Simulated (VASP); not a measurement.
Write the native input for VASP 6.6.1 that does the following.

```
Task                   : single point
Functional             : PBEsol
Dispersion             : D4
Potentials or basis    : VASP PAW PBE potentials, release 64 (Ir)
Cutoff                 : 500 eV
k mesh                 : 3 × 12 × 4
Occupations            : methfessel-paxton, width 0.3 eV
Spin                   : no spin polarisation
Dipole correction      : no
Further INCAR settings : ALGO = Normal; EDIFF = 1e-06; NBANDS = 16
```

The structure of Ir lies in POSCAR:

```
Ir
1.0
   12.2384552500      0.0000000000      0.0000000000
    0.0000000000      2.2334312600      0.0000000000
    0.0000000000      0.0000000000      7.1930008000
Ir
2
Direct
    0.2500000000      0.0000000000      0.1639884000
    0.7500000000      0.0000000000      0.8360116000
```

The input as run:

INCAR

```
PREC = Accurate ; ENCUT = 500
EDIFF = 1E-6 ; ISMEAR = 1
SIGMA = 0.3 ; LREAL = F
LASPH = T ; NELM = 120
ALGO = Normal ; ISIF = 2
LWAVE = F ; LCHARG = F
GGA = PS ; IVDW = 13
NBANDS = 16 ; GGA_COMPAT = F
```

KPOINTS

```
Automatic mesh
0
Gamma
  3 12 4
```

Potentials or basis: VASP PAW PBE potentials, release 64 (Ir).

Command:

```sh
$ cat potpaw_PBE.64/Ir/POTCAR > POTCAR
$ mpirun -np 1 vasp_std > vasp.out
```

It gave:

| Quantity | Value |
| --- | --- |
| Pressure | 0.2 GPa |
| Largest force | 0.004 eV/Å |
| Band gap on the k mesh | zero (bands 9 and 10 overlap by 3.29 eV) |
| Dispersion energy per atom | -0.067 eV |

Caveat: the PAW data sets were made with another functional, which shifts forces and pressure a little; spin-orbit coupling is left out, which moves the levels of the heavy elements.

Run time: 91 s on 1 thread of Intel Xeon 8481C (shared host), peak memory 0.32 GiB.
